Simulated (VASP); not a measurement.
FeSb:

```xyz
4
Lattice="3.8001 0.0000 0.0000 -1.9001 3.2910 0.0000 0.0000 0.0000 4.8016" Properties=species:S:1:pos:R:3 pbc="T T T"
Fe    0.0000    0.0000    0.0000
Fe    0.0000    0.0000    2.4008
Sb    0.0000    2.1940    1.2004
Sb    1.9001    1.0970    3.6012
```

Base run:

| Item | Value |
| --- | --- |
| Program | VASP 6.6.1 |
| Functional | LDA |
| Potentials or basis | VASP PAW LDA potentials, release 64 (Fe, Sb) |
| Cutoff | 520 eV |
| k mesh | 8 × 8 × 6 |
| Occupations | fermi-dirac, width 0.1 eV |
| Spin | collinear spin, ferromagnetic start |
| Starting moments | [3.0, 3.0, 0.0, 0.0] μB |

Its results: pressure 14.2 GPa.

Question: The run is repeated on the same cell with these changes: spin from collinear spin, ferromagnetic start to no spin polarisation; further incar settings from ALGO = Normal; EDIFF = 1e-06; NBANDS = 25 to ALGO = Normal; EDIFF = 1e-06; NBANDS = 21. What comes out?

Answer: Pressure 13.3 GPa.

Caveats: the cell stands under pressure; the run started ferromagnetic, and an antiferromagnetic order may lie lower in energy (at least some runs).

Time and hardware: of two timed runs behind this (LDA single point; inputs of 4 atoms), the shorter took 60 s of wall time and the longer 2.4 min, on one MPI rank of Intel Xeon Platinum 8175M (Skylake/Cascade Lake). Launch command: `mpirun -np 1 vasp_std > vasp.out`. The hosts were shared, so the times are rough.
